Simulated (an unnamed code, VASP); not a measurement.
## LiF in VASP and in the unnamed code

INCAR

```
  PREC = Accurate
  ENCUT = 520
  EDIFF = 1E-6
  ISMEAR = 0
  SIGMA = 0.05
  LREAL = F
  LASPH = T
  NELM = 80
  ALGO = Normal
  ISIF = 2
  LWAVE = F
  LCHARG = F
  GGA = CA
  NBANDS = 18
```

The input KPOINTS:

```
regular mesh
0
Gamma
  9 9 6
```

File POSCAR:

```
LiF
1.0
    2.7808364197      0.0000000000      0.0000000000
   -1.3904182098      2.4082749832      0.0000000000
    0.0000000000      0.0000000000      4.8236388536
Li F
2 2
Direct
    0.3333333333      0.6666666667      0.3839784076
    0.6666666667      0.3333333333      0.8839784076
    0.3333333333      0.6666666667      0.9910195924
    0.6666666667      0.3333333333      0.4910195924
```

Input for the unnamed code:

```yaml
crystal:
  lattice:
    - [2.7808364197, 0.0, 0.0]
    - [-1.3904182098, 2.4082749832, 0.0]
    - [0.0, 0.0, 4.8236388536]
  atoms:
    - { symbol: Li, position: [0.3333333333, 0.6666666667, 0.3839784076] }
    - { symbol: Li, position: [0.6666666667, 0.3333333333, 0.8839784076] }
    - { symbol: F, position: [0.3333333333, 0.6666666667, 0.9910195924] }
    - { symbol: F, position: [0.6666666667, 0.3333333333, 0.4910195924] }
basis:
  ecutwfc: 520.0
kpoints:
  mp_grid: { grid: [9, 9, 6] }
hamiltonian:
  xc: lda
scf:
  occupations: { method: gaussian, width: 0.05 }
output:
  forces: true
  stress: true
  eigenvalues: true
```

Alike in both runs: task single point; functional LDA; k mesh 9 × 9 × 6; occupations gaussian, width 0.05 eV; no spin polarisation.

|  | VASP | unnamed code |
| --- | --- | --- |
| version | VASP 6.6.1 | unnamed code |
| potentials or method | VASP PAW LDA potentials, release 64 (Li_sv, F) | scalar-relativistic, plane waves, PAW |
| plane-wave cutoff (eV) | 520 | 520 |
| valence electrons in the cell | 20 | 20 |

|  | VASP | unnamed code | unnamed code less VASP |
| --- | --- | --- | --- |
| gap on the k mesh at the Fermi level (eV) | 8.76 | 8.78 | +0.019 |
| least direct gap on the mesh (eV) | 8.76 | 8.78 | +0.019 |
| rms of the force components (eV/Å) | 0.415 | 0.408 | -0.0067 |

LDA's correlation is that of Perdew and Zunger in VASP and of Perdew and Wang (1992) in the unnamed code. Atom by atom the forces differ by 0.007 eV/Å (rms over components).

Noted on VASP's run: the cutoff is under 1.25 times that of the potentials, so the pressure is a little rough.

Run times:

|  | VASP | unnamed code |
| --- | --- | --- |
| wall time | not given | 0.72 s |
| run on | 1 core | 1 thread |
| processor | Intel Xeon Platinum 8259CL (Skylake/Cascade Lake) | AMD EPYC 9R45 (Zen 5) |
| launch command | `mpirun -np 1 vasp_std > vasp.out` | `dft run input.yaml --threads 1 --pin off --max-ram 2048MiB --backend cpu --events-out ev --progress --plain --runs-dir out` |

Each run was timed once on a shared host, so it is rough. A time includes anything else that the run computed. The unnamed code was a development build. These times show the scale of the cost.
